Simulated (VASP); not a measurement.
Here is a VASP 6.6.1 calculation.

The input INCAR:

```
SYSTEM = Al
PREC = Accurate
ENCUT = 400
EDIFF = 1E-6
ISMEAR = 1
SIGMA = 0.1
LREAL = .FALSE.
LASPH = .TRUE.
NELM = 120
ALGO = Normal
ISIF = 2
LWAVE = .FALSE.
LCHARG = .FALSE.
LDIPOL = .TRUE.
IDIPOL = 3
DIPOL = 0.5 0.5 0.661
NBANDS = 14
GGA_COMPAT = .FALSE.
NELMDL = -8
```

KPOINTS

```
Automatic mesh
0
G
  15 15 1
  0 0 0
```

Contents of POSCAR:

```
Al
1.0
    2.8621935678      0.0000000000      0.0000000000
   -1.4310967839      2.4787323403      0.0000000000
    0.0000000000      0.0000000000     27.7461272249
Al
4
Direct
    0.0000000000      1.0000000000      0.5371636560
    0.6666666667      0.3333333333      0.6187689768
    0.3333333333      0.6666666667      0.7022095131
    0.0000000000      1.0000000000      0.7859593540
```

Potentials or basis: VASP PAW LDA potentials, release 64 (Al).

The run is started by

```bash
$ cat potpaw_LDA.64/Al/POTCAR > POTCAR
$ mpirun -np 1 vasp_std > vasp.out
```

Problem. Predict the band gap on the k mesh.

Solution. Zero (bands 6 and 7 overlap by 1.89 eV).

Problem. What does it give for the largest force?

Solution. 0.234 eV/Å.

Forces in eV/Å, atoms in the order of the input:
```
Al   0.000  0.000 -0.099
Al   0.000  0.000  0.234
Al   0.000  0.000 -0.069
Al   0.000  0.000 -0.066
```

Run time: the LDA single point behind this (4 atoms in its input) took 86 s of wall time on one MPI rank of Intel Xeon 8481C. The host was shared, so the time is rough.
